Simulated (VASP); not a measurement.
Crystal: WS2.

```
W S
1.0
     1.58589    0.91561    6.23747
    -1.58589    0.91561    6.23747
     0.00000   -1.83122    6.23747
W S
1 2
Direct
  0.99999 0.99999 0.99999
  0.41680 0.41680 0.41680
  0.24988 0.24988 0.24988
```

Base run:

- Program: VASP 6.6.1
- Functional: PBE
- Potentials or basis: VASP PAW PBE potentials, release 64 (W_sv, S)
- Cutoff: 520 eV
- k mesh: 10 × 10 × 10
- Occupations: fermi-dirac, width 0.02 eV
- Spin: no spin polarisation

Its results: band gap on the k mesh 1.14 eV (least direct gap 2.19 eV); pressure 3.2 GPa; largest force 0.197 eV/Å.

The run is repeated on the same cell with these changes: functional from PBE to r2SCAN; occupations from fermi-dirac, width 0.02 eV to gaussian, width 0.01 eV. What comes out?

Band gap on the k mesh 1.25 eV (least direct gap 2.32 eV); pressure 1.4 GPa; largest force 0.031 eV/Å.

Caveats: spin-orbit coupling is left out, which moves the levels of the heavy elements; the cell stands under pressure (at least some runs); the PAW data sets were made with another functional, which shifts forces and pressure a little (at least some runs).

A k mesh can miss the band edges.

Wall times with 3 atoms in the input: PBE single point, 2.4 min; r2SCAN single point, 8.7 min. They ran on one MPI rank of Intel Xeon 6975P-C (Granite Rapids). Launch command: `mpirun -np 1 vasp_std > vasp.out`. This isn't a like-for-like benchmark. The hosts were shared, so the times are rough.
